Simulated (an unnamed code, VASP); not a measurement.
One calculation of Si16B, two programs

```
CELL_PARAMETERS angstrom
0.00000 5.43000 5.43000
5.43000 0.00000 5.43000
5.43000 5.43000 0.00000
ATOMIC_POSITIONS crystal
Si 0.00517 0.00473 0.99622
Si 0.12757 0.12700 0.12568
Si 0.00819 0.99582 0.49872
Si 0.12880 0.12498 0.62212
Si 0.00921 0.50006 0.99629
Si 0.12626 0.63093 0.12123
Si 0.01022 0.49830 0.49410
Si 0.12710 0.62348 0.62416
Si 0.49947 0.00561 0.00349
Si 0.63079 0.13064 0.12180
Si 0.50100 0.00144 0.49755
Si 0.63632 0.10470 0.63164
Si 0.49739 0.50632 0.99768
Si 0.63654 0.63184 0.11563
Si 0.50226 0.48809 0.50106
Si 0.63716 0.62593 0.61349
B 0.65795 0.74631 0.79125
```

Alike in both runs: functional LDA; k mesh 2 × 2 × 2; occupations fermi-dirac, width 0.05 eV; collinear spin.

The unnamed code relaxed the structure, and its values are those at the end. VASP's run is a single point on that final structure, the one shown.

|  | VASP | unnamed code |
| --- | --- | --- |
| version | VASP 6.6.1 | unnamed code |
| potentials or method | VASP PAW LDA potentials, release 64 (Si, B) | scalar-relativistic, plane waves, PAW |
| plane-wave cutoff (eV) | 520 | 420 |
| valence electrons in the cell | 67 | 67 |

|  | VASP | unnamed code | unnamed code less VASP |
| --- | --- | --- | --- |
| rms of the force components (eV/Å) | 0.016 | 0.016 | +0.0005 |
| net moment per atom (μB) | 0.00 | 0.00 | 0.000 |

The unnamed code warns that its potentials were made for another functional, while VASP's fit it. LDA's correlation is that of Perdew and Zunger in VASP and of Perdew and Wang (1992) in the unnamed code. The unnamed code's warnings: seeded moment not kept.

The k mesh is coarse, so the values compare programs but aren't converged.

Run times:

- unnamed code: 203 s of wall time on 1 thread of an Arm Neoverse N1, started by `dft run input.yaml --threads 1 --pin off --max-ram 3072MiB --backend cpu --events-out ev --progress --plain --runs-dir out`.

Each time is that of a single run on a shared host, so it is rough. The unnamed code's time covers its whole relaxation, of 10 steps. The unnamed code was a development build. These times show the scale of the cost.
